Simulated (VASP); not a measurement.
Set up this calculation in VASP 6.6.1, as the native input.

- Task: relaxation of cell and atoms
- Functional: PBE
- Potentials or basis: VASP PAW PBE potentials, release 64 (Ta_pv, N)
- Cutoff: 600 eV
- k mesh: 12 × 12 × 6
- Occupations: gaussian, width 0.1 eV
- Spin: no spin polarisation
- Dipole correction: no
- Further INCAR settings: ALGO = Normal; EDIFF = 1e-06; IBRION = 2; EDIFFG = -0.005; NSW = 100; ISIF = 3

The structure of TaN lies in POSCAR:

```
TaN
1.0
    3.1182143036      0.0000002921      0.0000000000
   -1.5591074048      2.7004526553      0.0000000000
    0.0000000000      0.0000000000      7.6801128954
Ta N
3 3
Direct
    0.0000000000      0.0000000000      0.0000000000
    0.3333333333      0.6666666667      0.3333333333
    0.6666666667      0.3333333333      0.6666666667
    0.6666666667      0.3333333333      0.1666666667
    0.0000000000      0.0000000000      0.5000000000
    0.3333333333      0.6666666667      0.8333333333
```

The input as run:

INCAR

```
SYSTEM = TaN
ALGO = Normal
EDIFF = 1E-6
EDIFFG = -0.005
ENCUT = 600
GGA = PE
IBRION = 2
ISIF = 3
ISMEAR = 0
LASPH = .TRUE.
LCHARG = .FALSE.
LREAL = .FALSE.
LWAVE = .FALSE.
NELM = 60
NSW = 100
PREC = Accurate
SIGMA = 0.1
```

KPOINTS

```
k-points
0
G
  12 12 6
  0 0 0
```

Potentials or basis: VASP PAW PBE potentials, release 64 (Ta_pv, N).

Command:

```console
$ cat potpaw_PBE.64/Ta_pv/POTCAR potpaw_PBE.64/N/POTCAR > POTCAR
$ mpirun -np 1 vasp_std > vasp.out
```

Results of the run:

* Relaxed volume: 10.79 Å³/atom
* Relaxed cell: a = 3.133 Å, b = 3.133 Å, c = 7.621 Å, α = 90.00°, β = 90.00°, γ = 120.00°
* Space group after relaxing (to 0.1 Å): Fm-3m (No. 225)
* Energy gained by relaxing: 0.4 meV/atom
* Ionic steps: 5
* Pressure after relaxing: 0.0 GPa
* Band gap on the k mesh: zero (bands 24 and 25 overlap by 3.22 eV)

Caveat: the highest band is partly filled, so the run has too few bands; spin-orbit coupling is left out, which moves the levels of the heavy elements.

Wall time 15 min on 1 thread of AMD EPYC 7R43 64-Core Processor (Zen 3), on a shared host, peak memory 0.29 GiB.
